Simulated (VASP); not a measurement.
Set up this calculation in VASP 6.6.1, as the native input.

```
Task                   : single point
Functional             : PBE
Potentials or basis    : VASP PAW PBE potentials, release 64 (Pt, S)
Cutoff                 : 500 eV
k mesh                 : 8 × 8 × 5
Occupations            : gaussian, width 0.1 eV
Spin                   : no spin polarisation
Dipole correction      : no
Further INCAR settings : ALGO = Normal; EDIFF = 1e-06; NBANDS = 18
```

The structure of PtS2 lies in POSCAR:

```
PtS2
1.0
    3.5194194177      0.0000000000      0.0000000000
   -1.7597097089      3.0479064130      0.0000000000
    0.0000000000      0.0000000000      5.0049815314
Pt S
1 2
Direct
    0.0000000000      0.0000000000      0.0000000000
    0.3333333333      0.6666666667      0.2270000000
    0.6666666667      0.3333333333      0.7730000000
```

The input as run:

INCAR

```
SYSTEM = PtS2
PREC = Accurate
ENCUT = 500
EDIFF = 1E-6
ISMEAR = 0
SIGMA = 0.1
LREAL = .False.
LASPH = .True.
NELM = 120
ALGO = Normal
ISIF = 2
LWAVE = .False.
LCHARG = .True.
GGA = PE
LELF = .True.
LVHAR = .True.
NBANDS = 18
GGA_COMPAT = .False.
```

KPOINTS

```
Automatic mesh
0
Gamma
  8 8 5
  0 0 0
```

Potentials or basis: VASP PAW PBE potentials, release 64 (Pt, S).

The run is started by

```bash
$ cat potpaw_PBE.64/Pt/POTCAR potpaw_PBE.64/S/POTCAR > POTCAR
$ mpirun -np 1 vasp_std > vasp.out
```

Results of the run:

- Pressure: 14.8 GPa
- Largest force: 1.536 eV/Å
- Band gap on the k mesh: 1.00 eV (least direct gap 1.04 eV)

Caveat: the cell stands under pressure; spin-orbit coupling is left out, which moves the levels of the heavy elements; forces of over 1 eV/Å act on the atoms, so gaps and moduli don't describe the material at rest.

It took 42 s on 1 thread of Intel Xeon 8481C, with other jobs on the host, peak memory 0.19 GiB.
